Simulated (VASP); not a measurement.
# HfN (WC type) (P-6m2) in VASP: further runs

HfN (WC type) is run at these levels: PBE; tasks: relaxation of cell and atoms.

Program: VASP 6.6.1. These are calculated values, not measurements. Logs are shortened: lines on timing, memory, paths and dates and some standing lists are left out, and cuts for length are marked.

## (1) The cell of the first run

It takes space group P-6m2 (No. 187, hexagonal). Conventional cell: a = 3.026 Å, b = 3.026 Å, c = 2.965 Å, α = 90.00°, β = 90.00°, γ = 120.00°. Within 3.1 Å of Hf (site symmetry -6m2) lie 6 N at 2.29 Å and 8 Hf at 2.97 to 3.03 Å. N (site symmetry -6m2) has 6 Hf at 2.29 Å and 8 N at 2.97 to 3.03 Å within 3.1 Å.

## (2) Relaxation of cell and atoms, PBE, target pressure 0.0059 GPa, at which the enthalpy is minimised

Contents of INCAR:

```
ALGO     = Normal         # electronic algorithm
EDIFF    = 1E-7           # SCF threshold, eV
EDIFFG   = -0.005         # ionic threshold
ENCUT    = 600            # plane-wave cutoff, eV
GGA      = PE             # functional
IBRION   = 2              # ionic algorithm
ISIF     = 3              # what is computed and relaxed
ISMEAR   = -1             # smearing method
LASPH    = True           # aspherical terms in the spheres
LCHARG   = False          # write CHGCAR
LREAL    = False          # projectors in reciprocal space
LWAVE    = False          # write WAVECAR
NELM     = 60             # most SCF steps
NSW      = 60             # ionic steps
PREC     = Accurate       # precision mode
PSTRESS  = 0.059        
SIGMA    = 0.05           # smearing width, eV
```

Contents of KPOINTS:

```
k-points
0
Gamma
  15 15 13
```

Contents of POSCAR:

```
HfN
1.0
    3.0259623398      0.0000000000      0.0000000000
   -1.5129811699      2.6205602571      0.0000000000
    0.0000000000      0.0000000000      2.9654430930
Hf N
1 1
Direct
    0.0000000000      0.0000000000      0.0000000000
    0.3333333333      0.6666666667      0.5000000000
```

Potentials or basis: VASP PAW PBE potentials, release 64 (Hf_pv, N).

Command:

```console
$ cat potpaw_PBE.64/Hf_pv/POTCAR potpaw_PBE.64/N/POTCAR > POTCAR
$ mpirun -np 1 vasp_std > vasp.out
```

OUTCAR:

```text
EDIFF = 1E-7
   EDIFFG = -0.005
   ENCUT = 600
   GGA = PE
   IBRION = 2
   ISIF = 3
   ISMEAR = -1
   LASPH = True
   LREAL = False
   NELM = 60
   NSW = 60
   PREC = Accurate
   PSTRESS = 0.059

 ion  position               nearest neighbor table
   1  0.000  0.000  0.000-   2 2.29   2 2.29   2 2.29   2 2.29   2 2.29   2 2.29
   2  0.333  0.667  0.500-   1 2.29   1 2.29   1 2.29   1 2.29   1 2.29   1 2.29

  LATTYP: Found a hexagonal cell.
 ALAT       =     3.0259623398
 C/A-ratio  =     0.9800000000

  Lattice vectors:

 A1 = (   3.0259623398,   0.0000000000,   0.0000000000)
 A2 = (  -1.5129811699,   2.6205602571,   0.0000000000)
 A3 = (   0.0000000000,   0.0000000000,   2.9654430930)

Analysis of symmetry for initial positions (statically):
=====================================================================
 Subroutine PRICEL returns:
 Original cell was already a primitive cell.

 Routine SETGRP: Setting up the symmetry group for a
 hexagonal supercell.

 Subroutine GETGRP returns: Found 12 space group operations
 (whereof 12 operations were pure point group operations)
 out of a pool of 24 trial point group operations.

The static configuration has the point symmetry D_3h.

Analysis of symmetry for dynamics (positions and initial velocities):
=====================================================================
 Subroutine PRICEL returns:
 Original cell was already a primitive cell.

 Routine SETGRP: Setting up the symmetry group for a
 hexagonal supercell.

 Subroutine GETGRP returns: Found 12 space group operations
 (whereof 12 operations were pure point group operations)
 out of a pool of 24 trial point group operations.

The dynamic configuration has the point symmetry D_3h.

 Subroutine INISYM returns: Found 12 space group operations
 (whereof 12 operations are pure point group operations),
 and found     1 'primitive' translations

----------------------------------------------------------------------------------------

                                     Primitive cell

  volume of cell :      23.5151

  direct lattice vectors                    reciprocal lattice vectors
     3.025962340  0.000000000  0.000000000     0.330473379  0.190798894  0.000000000
    -1.512981170  2.620560257  0.000000000     0.000000000  0.381597789  0.000000000
     0.000000000  0.000000000  2.965443093     0.000000000  0.000000000  0.337217734

  length of vectors
     3.025962340  3.025962340  2.965443093     0.381597789  0.381597789  0.337217734

  position of ions in fractional coordinates (direct lattice)
     0.000000000  0.000000000  0.000000000
     0.333333333  0.666666667  0.500000000

  ion indices of the primitive-cell ions
   primitive index   ion index
                 1           1
                 2           2

----------------------------------------------------------------------------------------

 KPOINTS: k-points

Automatic generation of k-mesh.
 Grid dimensions read from file:
 generate k-points for:   15   15   13

 Generating k-lattice:

  Cartesian coordinates                     Fractional coordinates (reciprocal lattice)
     0.022031559  0.012719926  0.000000000     0.066666667  0.000000000  0.000000000
     0.000000000  0.025439853  0.000000000     0.000000000  0.066666667  0.000000000
     0.000000000  0.000000000  0.025939826     0.000000000  0.000000000  0.076923077

  Length of vectors
     0.025439853  0.025439853  0.025939826

  Shift w.r.t. Gamma in fractional coordinates (k-lattice)
     0.000000000  0.000000000  0.000000000

 Subroutine IBZKPT returns following result:
 ===========================================

 Found    189 irreducible k-points:

 Following reciprocal coordinates:
            Coordinates               Weight
  0.000000  0.000000  0.000000      1.000000
  0.066667 -0.000000  0.000000      6.000000
  0.133333  0.000000  0.000000      6.000000
  0.200000  0.000000  0.000000      6.000000
  0.266667  0.000000  0.000000      6.000000
  0.333333  0.000000  0.000000      6.000000
[... 16 lines left out ...]
  0.333333  0.200000  0.000000     12.000000
  0.400000  0.200000  0.000000      6.000000
 [... further k-points ...]
   k-points           NKPTS =    189   k-points in BZ     NKDIM =    189   number of bands    NBANDS=     11
   number of dos      NEDOS =    301   number of ions     NIONS =      2
   total plane-waves  NPLWV =  13824
   dimension x,y,z NGX =    24 NGY =   24 NGZ =   24
   dimension x,y,z NGXF=    48 NGYF=   48 NGZF=   48
   ions per type =               1   1
   NGX,Y,Z   is equivalent  to a cutoff of  13.19, 13.19, 13.45 a.u.
   NGXF,Y,Z  is equivalent  to a cutoff of  26.37, 26.37, 26.91 a.u.
 SYSTEM =  unknown system
   PREC   = accura    normal or accurate (medium, high low for compatibility)
   ISTART =      0    job   : 0-new  1-cont  2-samecut
   ICHARG =      2    charge: 1-file 2-atom 10-const
   ISPIN  =      1    spin polarized calculation?
   LNONCOLLINEAR =      F non collinear calculations
   LSORBIT =      F    spin-orbit coupling
   LASPH  =      T    aspherical Exc in radial PAW
   ENCUT  =  600.0 eV  44.10 Ry    6.64 a.u.   6.04  6.04  5.92*2*pi/ulx,y,z
   NELM   =     60;   NELMIN=  2; NELMDL= -5     # of ELM steps
   EDIFF  = 0.1E-06   stopping-criterion for ELM
   LREAL  =      F    real-space projection
   EDIFFG = -.5E-02   stopping-criterion for IOM
   NSW    =     60    number of steps for IOM
   IBRION =      2    ionic relax: 0-MD 1-quasi-New 2-CG
   NFREE  =      1    steps in history (QN), initial steepest desc. (CG)
   ISIF   =      3    stress and relaxation
   ISYM   =      2    0-nonsym 1-usesym 2-fastsym
   POTIM  = 0.5000    time-step for ionic-motion
   TEBEG  =    0.0;   TEEND  =   0.0 temperature during run
   PSTRESS=    0.1 pullay stress
   NELECT =      15.0000    total number of electrons
   NUPDOWN=      -1.0000    fix difference up-down
   EMIN   =  10.00;   EMAX   =-10.00  energy-range for DOS
   EFERMI =   0.00;   METHOD = LEGACY
   ISMEAR =    -1;   SIGMA  =   0.05  broadening in eV -4-tet -1-fermi 0-gaus
   EFERMI_NEDOS =   21; number of points for ismear=-14 and -15
   IALGO  =     38    algorithm
   IMIX   =      4    mixing-type and parameters
     AMIX     =   0.40;   BMIX     =  1.00
     AMIX_MAG =   1.60;   BMIX_MAG =  1.00
  volume/ion in A,a.u.               =      11.76        79.34
  Fermi-wavevector in a.u.,A,eV,Ry     =   1.409255  2.663105 27.021155  1.985999
  Thomas-Fermi vector in A             =   2.531329
   LORBIT       =      0    0 simple, 1 ext, 2 COOP (PROOUT), +10 PAW based schemes
   GGA     = PE    functional components
   LHFCALC =     F    Hartree Fock is set to
   AEXX    =    0.0000 exact exchange contribution
   IVDW    =     0    specifies the selected vdW correction
   LEPSILON=     F    determine dielectric tensor
   LRPA    =     F    only Hartree local field effects (RPA)
 conjugate gradient relaxation of ions
 non-spin polarized calculation
  energy-cutoff  :      600.00
  volume of cell :       23.52
 maximum number of plane-waves:       810
   NGX = 13   NGY = 13   NGZ = 11

--------------------------------------- Ionic step        1  -------------------------------------------

 number of electron      15.0000001 magnetization

 Free energy of the ion-electron system (eV)
  ---------------------------------------------------
  ext. energy  EPLUGINS =         0.00000000
  ---------------------------------------------------
  free energy    TOTEN  =       -20.92735617 eV

  energy without entropy =      -20.91503136  energy(sigma->0) =      -20.92119377

------------------------ aborting loop because EDIFF is reached ----------------------------------------

  FORCE on cell =-STRESS in cart. coord.  units (eV):
  Direction    XX          YY          ZZ          XY          YZ          ZX
  --------------------------------------------------------------------------------------
  -------------------------------------------------------------------------------------
  Total        1.7206859      1.7206859     -1.4971083      0.0000000     -0.0000000      0.0000000
  in kB      117.2370621    117.2370621   -102.0038462      0.0000000     -0.0000000      0.0000000
  external PRESSURE =      44.0977593 kB  Pullay stress =       0.0590000 kB
[... 289 lines left out ...]
  enthalpy is  TOTEN    =       -20.9788940143 eV   P V=        0.0008849312

--------------------------------------- Ionic step        9  -------------------------------------------

 number of electron      14.9999999 magnetization

 Free energy of the ion-electron system (eV)
  ---------------------------------------------------
  ext. energy  EPLUGINS =         0.00000000
  ---------------------------------------------------
  free energy    TOTEN  =       -20.97978065 eV

  energy without entropy =      -20.96562854  energy(sigma->0) =      -20.97270460

 E-fermi :   6.9065     XC(G=0): -12.4778

 val. band max:        6.9038680544   @ k =   0.1333   0.1333   0.2308
 cond. band min:       6.9094361587   @ k =   0.2000   0.0000   0.4615
 fundamental gap:      0.0055681042
 Fermi energy:         6.9065076910

 k-point     1 :       0.0000    0.0000    0.0000
  band No.  band energies     occupation
      1     -23.3402      2.00000
      2     -23.3402      2.00000
      3     -23.1320      2.00000
      4      -9.2255      2.00000
      5       3.4691      2.00000
      6       3.4691      2.00000
      7       4.6387      2.00000
      8       5.3016      2.00000
      9       9.0233      0.00000
     10      11.7910      0.00000
     11      11.7910      0.00000
[... 309 lines left out ...]
 k-point    24 :       0.4000    0.2000    0.0000
  band No.  band energies     occupation
      1     -24.1630      2.00000
      2     -23.7528      2.00000
      3     -23.0013      2.00000
      4      -7.1200      2.00000
      5       0.6751      2.00000
      6       3.1333      2.00000
      7       3.6011      2.00000
      8       6.9816      0.36430
      9      10.3503      0.00000
     10      10.5755      0.00000
     11      11.6562      0.00000

 [... further k-points ...]
[... 5 lines left out ...]
  --------------------------------------------------------------------------------------
  -------------------------------------------------------------------------------------
  Total        0.0003892      0.0003892     -0.0013165      0.0000000     -0.0000000      0.0000000
  in kB        0.0259499      0.0259499     -0.0877892      0.0000000     -0.0000000      0.0000000
  external PRESSURE =      -0.0709631 kB  Pullay stress =       0.0590000 kB
[... 17 lines left out ...]
  FREE ENERGIE OF THE ION-ELECTRON SYSTEM (eV)
  ---------------------------------------------------
  free  energy   TOTEN  =       -20.9797806543 eV

  energy  without entropy=      -20.9656285368  energy(sigma->0) =      -20.97270460

  enthalpy is  TOTEN    =       -20.9788958614 eV   P V=        0.0008847929

 reached required accuracy - stopping structural energy minimisation
```

Wall time 78 s (1 thread of Intel Xeon 6975P-C (Granite Rapids), shared host); peak memory 0.2 GiB.

What came out:

| Property | Result |
| --- | --- |
| Free energy | -20.9798 eV |
| Relaxed volume | 12.01 Å³/atom |
| Relaxed cell | a = 3.092 Å, b = 3.092 Å, c = 2.903 Å, α = 90.00°, β = 90.00°, γ = 120.00° |
| Space group after relaxing (to 0.1 Å) | P-6m2 (No. 187) |
| Energy change on relaxing (the run minimises the enthalpy) | -26.2 meV/atom |
| Ionic steps | 9 |
| Pressure after relaxing | 0.0 GPa |
| Band gap on the k mesh | zero (an odd number of electrons rules out a gap without spin polarisation) |

The path:
```csv
step,energy change (eV),largest force (eV/Å),pressure (GPa),volume (Å³)
1,0.0000,0.0000,4.42,23.52
2,-0.0168,0.0000,-4.27,24.58
3,-0.0522,0.0000,-0.78,24.10
4,-0.0522,0.0000,-0.69,24.09
5,-0.0520,0.0000,1.12,23.92
6,-0.0524,0.0000,0.08,24.02
7,-0.0524,0.0000,0.07,24.02
8,-0.0524,0.0000,-0.03,24.03
9,-0.0524,0.0000,0.00,24.03
```

Final structure:
```
Hf N
1.0
     3.09163    0.00000    0.00000
    -1.54581    2.67743    0.00000
     0.00000    0.00000    2.90266
Hf N
1 1
Direct
  0.00000 0.00000 0.00000
  0.33333 0.66667 0.50000
```

Caveat: the cell is relaxed towards a set pressure, so the run minimises the enthalpy, not the energy; spin-orbit coupling is left out, which moves the levels of the heavy elements; an odd number of electrons without spin polarisation forces a metal; a magnetic or distorted state may lie lower.

## (3) Relaxation of cell and atoms, PBE, target pressure 0.0059 GPa, at which the enthalpy is minimised

This run uses another cell than the first one, of 12.12 Å³/atom.

Contents of INCAR:

```
ALGO = Normal
EDIFF = 1E-6
EDIFFG = -0.005
ENCUT = 600
GGA = PE
IBRION = 2
ISIF = 3
ISMEAR = -1
LASPH = T
LCHARG = F
LREAL = F
LWAVE = F
NELM = 60
NSW = 32
PREC = Accurate
PSTRESS = 0.059
SIGMA = 0.05
```

KPOINTS is that of step 2.

Contents of POSCAR:

```
HfN
1.0
    3.1000074843      0.0000000000      0.0000000000
   -1.5500037422      2.6846852334      0.0000000000
    0.0000000000      0.0000000000      2.9116892527
Hf N
1 1
Direct
    0.0000000000      0.0000000000      0.0000000000
    0.3333333333      0.6666666667      0.5000000000
```

Potentials or basis: VASP PAW PBE potentials, release 64 (Hf_pv, N).

Command:

```console
$ cat potpaw_PBE.64/Hf_pv/POTCAR potpaw_PBE.64/N/POTCAR > POTCAR
$ mpirun -np 1 vasp_std > vasp.out
```

Run time: 65 s. Hardware: 1 thread of Intel Xeon 6975P-C (Granite Rapids), shared host; peak memory 0.21 GiB.

Results (log left out):

| Item | Value |
| --- | --- |
| Free energy | -20.9807 eV |
| Relaxed volume | 12.01 Å³/atom |
| Relaxed cell | a = 3.091 Å, b = 3.091 Å, c = 2.903 Å, α = 90.00°, β = 90.00°, γ = 120.00° |
| Space group after relaxing (to 0.1 Å) | P-6m2 (No. 187) |
| Energy change on relaxing (the run minimises the enthalpy) | -0.7 meV/atom |
| Ionic steps | 4 |
| Pressure after relaxing | 0.0 GPa |
| Band gap on the k mesh | zero (an odd number of electrons rules out a gap without spin polarisation) |

Stress tensor (GPa, compression positive):
```
 0.04  0.00  0.00
 0.00  0.04  0.00
 0.00  0.00 -0.04
```

The path:
```csv
step,energy change (eV),largest force (eV/Å),pressure (GPa),volume (Å³)
1,0.0000,0.0000,-2.05,24.23
2,0.0023,0.0000,3.51,23.69
3,-0.0014,0.0000,0.00,24.03
4,-0.0014,0.0000,0.01,24.02
```

Final structure:
```
Hf N
1.0
     3.09124    0.00000    0.00000
    -1.54562    2.67709    0.00000
     0.00000    0.00000    2.90292
Hf N
1 1
Direct
  0.00000 0.00000 0.00000
  0.33333 0.66667 0.50000
```

Levels at points of the mesh, in eV from the Fermi level:
```tsv
k point	band 5	band 6	band 7	band 8	band 9	band 10	band 11
(0.00, 0.00, 0.00)	-3.44	-3.44	-2.27	-1.61	2.12	4.88	4.88
```

Caveat: the cell is relaxed towards a set pressure, so the run minimises the enthalpy, not the energy; spin-orbit coupling is left out, which moves the levels of the heavy elements; an odd number of electrons without spin polarisation forces a metal; a magnetic or distorted state may lie lower.
